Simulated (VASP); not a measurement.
Wanted: the native input for a VASP 6.6.1 run.

```
Task                   : relaxation of cell and atoms
Functional             : PBE
Potentials or basis    : VASP PAW PBE potentials, release 64 (Ti_sv, C)
Cutoff                 : 600 eV
k mesh                 : 8 × 8 × 8
Occupations            : gaussian, width 0.1 eV
Spin                   : no spin polarisation
Dipole correction      : no
Further INCAR settings : ALGO = Normal; EDIFF = 1e-06; IBRION = 2; EDIFFG = -0.04; NSW = 90; ISIF = 3
```

The structure of TiC3 lies in POSCAR:

```
TiC3
1.0
   -1.6115563950      1.6115563950      3.5998402589
    1.6115563950     -1.6115563950      3.5998402589
    1.6115563950      1.6115563950     -3.5998402589
Ti C
1 3
Direct
    0.0000000000      0.0000000000      0.0000000000
    0.5000000000      0.5000000000      0.0000000000
    0.2500000000      0.7500000000      0.5000000000
    0.7500000000      0.2500000000      0.5000000000
```

The input as run:

INCAR

```
SYSTEM = TiC3
PREC     = Accurate       ! precision mode
ENCUT    = 600            ! plane-wave cutoff, eV
EDIFF    = 1E-6           ! SCF threshold, eV
ISMEAR   = 0              ! smearing method
SIGMA    = 0.1            ! smearing width, eV
LREAL    = .FALSE.        ! projectors in reciprocal space
LASPH    = .TRUE.         ! aspherical terms in the spheres
NELM     = 60             ! most SCF steps
ALGO     = Normal         ! electronic algorithm
ISIF     = 3              ! what is computed and relaxed
LWAVE    = .FALSE.        ! write WAVECAR
LCHARG   = .FALSE.        ! write CHGCAR
GGA      = PE             ! functional
IBRION   = 2              ! ionic algorithm
NSW      = 90             ! ionic steps
EDIFFG   = -0.04          ! ionic threshold
```

KPOINTS

```
regular mesh
0
G
  8 8 8
  0 0 0
```

Potentials or basis: VASP PAW PBE potentials, release 64 (Ti_sv, C).

Launch:

```console
$ cat potpaw_PBE.64/Ti_sv/POTCAR potpaw_PBE.64/C/POTCAR > POTCAR
$ mpirun -np 1 vasp_std > vasp.out
```

Results of the run:

```
Relaxed volume                        : 8.32 Å³/atom
Relaxed cell                          : a = 4.395 Å, b = 4.395 Å, c = 4.395 Å, α = 141.05°, β = 141.05°, γ = 56.26°
Space group after relaxing (to 0.1 Å) : I4/mmm (No. 139)
Energy gained by relaxing             : 205.6 meV/atom
Ionic steps                           : 8
Pressure after relaxing               : 0.0 GPa
Band gap on the k mesh                : zero (bands 12 and 13 overlap by 1.98 eV)
```

It took 6.1 min on 1 thread of Intel(R) Xeon(R) Platinum 8259CL CPU @ 2.50GHz (Skylake/Cascade Lake), on a shared host, peak memory 0.23 GiB.
